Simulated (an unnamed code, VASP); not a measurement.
# Two plane-wave programs on Tl2Br

```
CELL_PARAMETERS angstrom
0.00000 4.61684 4.61684
4.61684 0.00000 4.61684
4.61684 4.61684 0.00000
ATOMIC_POSITIONS crystal
Tl 0.62500 0.62500 0.62500
Tl 0.12500 0.62500 0.62500
Tl 0.62500 0.62500 0.12500
Tl 0.62500 0.12500 0.62500
Br 0.00000 0.00000 0.00000
Br 0.25000 0.25000 0.25000
```

Alike in both runs: functional r2SCAN; k mesh 8 × 8 × 8; occupations gaussian, width 0.1 eV; no spin polarisation.

The unnamed code relaxed the structure, and its values are those at the end. VASP's run is a single point on that final structure, the one shown.

```csv
,VASP,unnamed code
version,VASP 6.6.1,unnamed code
potentials or method,"VASP PAW PBE potentials, release 64 (Tl_d, Br)","scalar-relativistic, plane waves, PAW"
plane-wave cutoff (eV),520,500
valence electrons in the cell,66,66
```

|  | VASP | unnamed code | unnamed code less VASP |
| --- | --- | --- | --- |
| gap on the k mesh at the Fermi level (eV) | none | none | - |
| pressure (GPa) | 0.0 | 0.0 | +0.03 |

VASP's potentials were made for PBE, not for r2SCAN. A gap of «none» marks a metal or a gap that the smearing closes.

Neither program's run includes spin-orbit coupling.

How long it took:

- unnamed code: 124 s of wall time on 1 thread of an Arm Neoverse V1, started by `dft run input.yaml --threads 1 --pin off --max-ram 2560MiB --backend cpu --events-out ev --progress --plain --runs-dir out`.

Each time is that of a single run on a shared host, so it is rough. The unnamed code's time covers its whole relaxation, of 5 steps. The unnamed code was a development build.
